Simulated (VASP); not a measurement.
Write the native input for VASP 6.6.1 that does the following.

```yaml
Task: single point
Functional: PBE
Potentials_or_basis: VASP PAW PBE potentials, release 64 (Si)
Cutoff: 520 eV
k_mesh: 2 × 2 × 2
Occupations: gaussian, width 0.05 eV
Spin: no spin polarisation
Dipole_correction: no
Further_INCAR_settings: LREAL = Auto; ALGO = Normal; EDIFF = 1e-06; NBANDS = 48
```

The structure of Si (a cell with a defect) lies in POSCAR:

```
Si
1.0
    0.0000000000      5.4300000000      5.4300000000
    5.4300000000      0.0000000000      5.4300000000
    5.4300000000      5.4300000000      0.0000000000
Si
17
Direct
    0.0034191431     -0.0032748099     -0.0033022745
    0.1321926184      0.1226046858      0.1223731589
    0.0035287312     -0.0030842721      0.5025904611
    0.1247872729      0.1261216457      0.6244028107
    0.0034291807      0.5028825028     -0.0031946774
    0.1247391372      0.6244505418      0.1262057617
   -0.0000276917      0.4999926332      0.5000633522
    0.1247883964      0.6246253538      0.6244929675
    0.5007291212     -0.0001454747     -0.0009209612
    0.6230632826      0.1226665329      0.1224907100
    0.4970353423     -0.0030772648      0.5026830107
    0.6232900257      0.1230786146      0.6304629274
    0.4970074155      0.5029210671     -0.0031348292
    0.6231118809      0.6312741646      0.1226753010
    0.4970052537      0.5032212897      0.5028310129
    0.6260866363      0.6246490235      0.6245506707
    0.7507069537      0.2498575659      0.2491151973
```

These files were run (other wordings do the same):

INCAR

```
ALGO = Normal ; EDIFF = 1E-6
ENCUT = 520 ; GGA = PE
ISIF = 2 ; ISMEAR = 0
LASPH = T ; LCHARG = F
LREAL = Auto ; LWAVE = F
NBANDS = 48 ; NELM = 100
PREC = Accurate ; SIGMA = 0.05
```

KPOINTS

```
k-points
0
Gamma
  2 2 2
```

Potentials or basis: VASP PAW PBE potentials, release 64 (Si).

Run with:

```bash
$ cat potpaw_PBE.64/Si/POTCAR > POTCAR
$ mpirun -np 1 vasp_std > vasp.out
```

Results of the run:

```yaml
Pressure: 5.3 GPa
Largest_force: 0.025 eV/Å
Band_gap_on_the_k_mesh: zero (band 34 reaches 6.93 eV, above the bottom of band 35 at 6.67 eV)
```

Caveat: the k points lie up to 0.50 Å⁻¹ apart.

Wall time 2.4 min on 1 thread of Intel(R) Xeon(R) Platinum 8488C (Sapphire Rapids), on a shared host, peak memory 0.46 GiB.
